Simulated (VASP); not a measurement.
# Al in VASP: single point with LDA

Aim: the single point of Al with LDA.

Program: VASP 6.6.1. These are calculated values, not measurements. Logs are shortened: lines on timing, memory, paths and dates and some standing lists are left out, and cuts for length are marked.

### Step 1. The cell of the first run

The cell holds a slab with vacuum, 4 atoms: a = 2.763 Å, b = 2.763 Å, c = 25.586 Å, α = 90.00°, β = 90.00°, γ = 90.00°.

### Step 2. Single point, LDA

File INCAR:

```
ALGO = Normal ; DIPOL = 0.5 0.5 0.681
EDIFF = 1E-6 ; ENCUT = 400
GGA = CA ; GGA_COMPAT = False
IDIPOL = 3 ; ISIF = 2
ISMEAR = 1 ; LASPH = True
LCHARG = False ; LDIPOL = True
LREAL = False ; LWAVE = False
NBANDS = 14 ; NELM = 120
NELMDL = -8 ; PREC = Accurate
SIGMA = 0.1
```

File KPOINTS:

```
k-points
0
Gamma
  12 12 1
```

File POSCAR:

```
Al
1.0
    2.7629502316      0.0000000000      0.0000000000
    0.0000000000      2.7629502316      0.0000000000
    0.0000000000      0.0000000000     25.5864419664
Al
4
Direct
    0.0000000000      0.0000000000      0.5613446241
    0.5000000000      0.5000000000      0.6411624582
    0.0000000000      0.0000000000      0.7209568575
    0.5000000000      0.5000000000      0.8001980459
```

Potentials or basis: VASP PAW LDA potentials, release 64 (Al).

On the command line:

```bash
> cat potpaw_LDA.64/Al/POTCAR > POTCAR
> mpirun -np 1 vasp_std > vasp.out
```

OUTCAR:

```text
EDIFF = 1E-6
   ENCUT = 400
   GGA = CA
   ISIF = 2
   ISMEAR = 1
   LASPH = True
   LREAL = False
   NELM = 120
   NELMDL = -8
   PREC = Accurate

 ion  position               nearest neighbor table
   1  0.000  0.000  0.561-   2 2.83   2 2.83   2 2.83   2 2.83
   2  0.500  0.500  0.641-   3 2.83   3 2.83   3 2.83   3 2.83   1 2.83   1 2.83   1 2.83   1 2.83

   3  0.000  0.000  0.721-   4 2.82   4 2.82   4 2.82   4 2.82   2 2.83   2 2.83   2 2.83   2 2.83

   4  0.500  0.500  0.800-   3 2.82   3 2.82   3 2.82   3 2.82

  LATTYP: Found a simple tetragonal cell.
 ALAT       =     2.7629502316
 C/A-ratio  =     9.2605511579

  Lattice vectors:

 A1 = (   2.7629502316,   0.0000000000,   0.0000000000)
 A2 = (   0.0000000000,   2.7629502316,   0.0000000000)
 A3 = (   0.0000000000,   0.0000000000,  25.5864419664)

Analysis of symmetry for initial positions (statically):
=====================================================================
 Subroutine PRICEL returns:
 Original cell was already a primitive cell.

 Routine SETGRP: Setting up the symmetry group for a
 simple tetragonal supercell.

 Subroutine GETGRP returns: Found  8 space group operations
 (whereof  8 operations were pure point group operations)
 out of a pool of 16 trial point group operations.

The static configuration has the point symmetry C_4v.

Analysis of symmetry for dynamics (positions and initial velocities):
=====================================================================
 Subroutine PRICEL returns:
 Original cell was already a primitive cell.

 Routine SETGRP: Setting up the symmetry group for a
 simple tetragonal supercell.

 Subroutine GETGRP returns: Found  8 space group operations
 (whereof  8 operations were pure point group operations)
 out of a pool of 16 trial point group operations.

The dynamic configuration has the point symmetry C_4v.

 Subroutine INISYM returns: Found  8 space group operations
 (whereof  8 operations are pure point group operations),
 and found     1 'primitive' translations

----------------------------------------------------------------------------------------

                                     Primitive cell

  volume of cell :     195.3242

  direct lattice vectors                    reciprocal lattice vectors
     2.762950232  0.000000000  0.000000000     0.361931963  0.000000000  0.000000000
     0.000000000  2.762950232  0.000000000     0.000000000  0.361931963  0.000000000
     0.000000000  0.000000000 25.586441966     0.000000000  0.000000000  0.039083199
[... 109 lines left out ...]
  volume/ion in A,a.u.               =      48.83       329.53
  Fermi-wavevector in a.u.,A,eV,Ry     =   0.645976  1.220718  5.677512  0.417285
  Thomas-Fermi vector in A             =   1.713808
   LORBIT       =      0    0 simple, 1 ext, 2 COOP (PROOUT), +10 PAW based schemes
   GGA     = CA    functional components
   LHFCALC =     F    Hartree Fock is set to
   AEXX    =    0.0000 exact exchange contribution
   IVDW    =     0    specifies the selected vdW correction
   LEPSILON=     F    determine dielectric tensor
   LRPA    =     F    only Hartree local field effects (RPA)
 non-spin polarized calculation
 Methfessel and Paxton  Order N= 1 SIGMA  =   0.10
  energy-cutoff  :      400.00
  volume of cell :      195.32
 maximum number of plane-waves:      3623
   NGX =  9   NGY =  9   NGZ = 83

 dipolmoment           0.000000      0.000000     -0.001520 electrons x Angstroem

 number of electron      12.0000000 magnetization

 dipolmoment           0.000000      0.000000      0.000268 electrons x Angstroem

 Free energy of the ion-electron system (eV)
  ---------------------------------------------------
  ext. energy  EPLUGINS =         0.00000000
  ---------------------------------------------------
  free energy    TOTEN  =       -15.72311225 eV

  energy without entropy =      -15.72396020  energy(sigma->0) =      -15.72339490

 E-fermi :  -0.3091     XC(G=0):  -4.1677

 val. band max:       -0.3251445475   @ k =   0.4167   0.2500   0.0000
 cond. band min:      -0.2405887794   @ k =   0.5000   0.0833   0.0000
 fundamental gap:      0.0845557681
 Fermi energy:        -0.3090593793

 k-point     1 :       0.0000    0.0000    0.0000
  band No.  band energies     occupation
      1     -11.2825      2.00000
      2      -9.9333      2.00000
      3      -7.8016      2.00000
      4      -4.9700      2.00000
      5      -2.6199      2.00000
      6       0.8061     -0.00000
      7       2.9890      0.00000
      8       4.0294      0.00000
      9       4.2492      0.00000
     10       5.3719      0.00000
     11       5.4042      0.00000
     12       5.8468      0.00000
     13       6.5222      0.00000
     14       6.5222      0.00000
[... 377 lines left out ...]
      1      -5.9123      2.00000
      2      -4.6090      2.00000
      3      -2.9535      2.00000
      4      -2.5448      2.00000
      5      -1.6752      2.00000
      6       0.0495     -0.00000
      7       0.3744     -0.00000
      8       0.6572     -0.00000
      9       1.7589      0.00000
     10       2.3696      0.00000
     11       3.1251      0.00000
     12       3.4285      0.00000
     13       3.7621      0.00000
     14       4.6446      0.00000

 [... further k-points ...]

------------------------ aborting loop because EDIFF is reached ----------------------------------------

 vacuum level on the upper side and lower side of the slab       (xc-potential included)        -0.154        -0.163

  FORCE on cell =-STRESS in cart. coord.  units (eV):
  Direction    XX          YY          ZZ          XY          YZ          ZX
  --------------------------------------------------------------------------------------
  -------------------------------------------------------------------------------------
  Total       -0.4856387     -0.4856387     -0.0612570      0.0000000      0.0000000      0.0000000
  in kB       -3.9835281     -3.9835281     -0.5024700      0.0000000      0.0000000      0.0000000
  external PRESSURE =      -2.8231754 kB  Pullay stress =       0.0000000 kB

 VOLUME and BASIS-vectors are now :
 -----------------------------------------------------------------------------
  energy-cutoff  :      400.00
  volume of cell :      195.32
      direct lattice vectors                 reciprocal lattice vectors
     2.762950232  0.000000000  0.000000000     0.361931963  0.000000000  0.000000000
     0.000000000  2.762950232  0.000000000     0.000000000  0.361931963  0.000000000
     0.000000000  0.000000000 25.586441966     0.000000000  0.000000000  0.039083199

 POSITION                                       TOTAL-FORCE (eV/Angst)
 -----------------------------------------------------------------------------------
      0.00000      0.00000     14.36281         0.000000      0.000000      0.030969
      1.38148      1.38148     16.40507         0.000000      0.000000     -0.026816
      0.00000      0.00000     18.44672         0.000000     -0.000000     -0.012420
      1.38148      1.38148     20.47422        -0.000000     -0.000000      0.008267
 -----------------------------------------------------------------------------------
    total drift:                               -0.000000     -0.000000      0.000012

  FREE ENERGIE OF THE ION-ELECTRON SYSTEM (eV)
  ---------------------------------------------------
  free  energy   TOTEN  =       -15.7231122471 eV

  energy  without entropy=      -15.7239601989  energy(sigma->0) =      -15.72339490

 vacuum level on the upper side and lower side of the slab         4.036         4.025
```

OSZICAR:

```text
N       E                     dE             d eps       ncg     rms          rms(c)
DAV:   1     0.243940864568E+02    0.24394E+02   -0.33396E+03   784   0.487E+02
DAV:   2    -0.148684116602E+02   -0.39262E+02   -0.36706E+02  1116   0.939E+01
DAV:   3    -0.164468144830E+02   -0.15784E+01   -0.15543E+01  1084   0.183E+01
[... 20 lines left out ...]
DAV:  24    -0.157231024639E+02   -0.82945E-05   -0.41678E-07   734   0.183E-03    0.717E-04
DAV:  25    -0.157231065442E+02   -0.40803E-05   -0.20230E-07   692   0.106E-03    0.200E-03
DAV:  26    -0.157231099738E+02   -0.34296E-05   -0.15033E-07   650   0.863E-04    0.120E-03
DAV:  27    -0.157231113394E+02   -0.13656E-05   -0.24894E-08   710   0.415E-04    0.484E-04
DAV:  28    -0.157231122471E+02   -0.90774E-06   -0.11822E-08   638   0.309E-04
   1 F= -.15723112E+02 E0= -.15723395E+02  d E =0.847952E-03
```

stdout:

```text
POSCAR found type information on POSCAR Al
 POSCAR found :  1 types and       4 ions
 scaLAPACK will be used
 LDA part: xc-table for (Slater(with rela. corr.)+CA(PZ))
 , standard interpolation
 POSCAR, INCAR and KPOINTS ok, starting setup
 FFT: planning ... GRIDC
 FFT: planning ... GRID_SOFT
 FFT: planning ... GRID
 WAVECAR not read
 entering main loop
```

It took 1.9 min on 1 thread of Intel Xeon 8481C, shared host; peak memory 0.2 GiB.

Results:

| Property | Result |
| --- | --- |
| Free energy | -15.7231 eV |
| Largest force | 0.031 eV/Å |
| Band gap on the k mesh | zero (bands 6 and 7 overlap by 2.66 eV) |

Forces on the atoms (eV/Å):
```
Al   0.000  0.000  0.031
Al   0.000  0.000 -0.027
Al   0.000  0.000 -0.012
Al   0.000  0.000  0.008
```

The gap in the log of VASP goes by the Fermi energy; the results here count the filled bands.